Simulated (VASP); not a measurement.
Input of a VASP 6.6.1 run:

INCAR

```
SYSTEM = GaN
PREC = Accurate
ENCUT = 520
EDIFF = 1E-6
ISMEAR = 0
SIGMA = 0.05
LREAL = .False.
LASPH = .True.
NELM = 60
ALGO = Normal
ISIF = 2
LWAVE = .False.
LCHARG = .False.
GGA = PE
NBANDS = 36
```

KPOINTS

```
Automatic mesh
0
Gamma
  10 10 4
  0 0 0
```

File POSCAR:

```
GaN
1.0
    2.2742384928     -2.2742384928      0.0000000000
    2.2742384928      0.0000000000     -2.2742384928
    5.6855962319      3.9799173623      3.9799173623
Ga N
3 3
Direct
    0.8020750000     -0.1979250000      0.7917000000
    0.2187416667      0.2187416667      0.4583666667
    0.6354083333      0.6354083333      0.1250333333
    0.4479083333      0.4479083333      0.8750333333
    0.8645750000     -0.1354250000      0.5417000000
    0.2812416667      0.2812416667      0.2083666667
```

Potentials or basis: VASP PAW PBE potentials, release 64 (Ga_d, N).

Run with:

```console
$ cat potpaw_PBE.64/Ga_d/POTCAR potpaw_PBE.64/N/POTCAR > POTCAR
$ mpirun -np 1 vasp_std > vasp.out
```

(1) Estimate the pressure.

(2) Estimate the largest force.

(3) What does it give for the band gap on the k mesh?

## Answers

(1) 0.1 GPa.

(2) 1.077 eV/Å.

(3) 0.34 eV, direct.

Caveat: forces of over 1 eV/Å act on the atoms, so gaps and moduli don't describe the material at rest.

The PBE single point behind this (6 atoms in its input) took 4.6 min of wall time on one MPI rank of Intel Xeon 6975P-C (Granite Rapids). The host was shared with other jobs.
